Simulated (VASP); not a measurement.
A run of VASP 6.6.1 is set up as follows.

File INCAR:

```
SYSTEM = Be2B3
ALGO = Normal ; EDIFF = 1E-6
ENCUT = 600 ; GGA = PE
GGA_COMPAT = .False. ; ISIF = 2
ISMEAR = 0 ; LASPH = .True.
LCHARG = .True. ; LELF = .True.
LREAL = .False. ; LVHAR = .True.
LWAVE = .False. ; NBANDS = 24
NELM = 120 ; PREC = Accurate
SIGMA = 0.1
```

KPOINTS

```
k-points
0
Gamma
  6 6 6
  0 0 0
```

The input POSCAR:

```
Be2B3
1.0
    2.2353773743      1.2905957287      4.0687225091
   -2.2353773743      1.2905957287      4.0687225091
    0.0000000000     -2.5811914576      4.0687225091
Be B
4 6
Direct
    0.8521800000      0.8521800000      0.8521800000
    0.6478200000      0.6478200000      0.6478200000
    0.1478200000      0.1478200000      0.1478200000
    0.3521800000      0.3521800000      0.3521800000
    0.0562500000      0.4437500000      0.7500000000
    0.7500000000      0.0562500000      0.4437500000
    0.4437500000      0.7500000000      0.0562500000
    0.9437500000      0.5562500000      0.2500000000
    0.2500000000      0.9437500000      0.5562500000
    0.5562500000      0.2500000000      0.9437500000
```

Potentials or basis: VASP PAW PBE potentials, release 64 (Be, B).

Launch:

```console
$ cat potpaw_PBE.64/Be/POTCAR potpaw_PBE.64/B/POTCAR > POTCAR
$ mpirun -np 1 vasp_std > vasp.out
```

(1) What does it give for the pressure?

(2) What does it give for the band gap on the k mesh?

(3) Estimate the largest force.

## Answers

(1) 40.3 GPa.

(2) zero (bands 13 and 14 overlap by 3.76 eV).

(3) 1.495 eV/Å.

Caveat: the stress differs along the axes, from 23 to 49 GPa; forces of over 1 eV/Å act on the atoms, so gaps and moduli don't describe the material at rest.

The PBE single point behind this (10 atoms in its input) took 80 s (wall time) on one MPI rank of Intel Xeon (Emerald Rapids). The host was shared with other jobs.
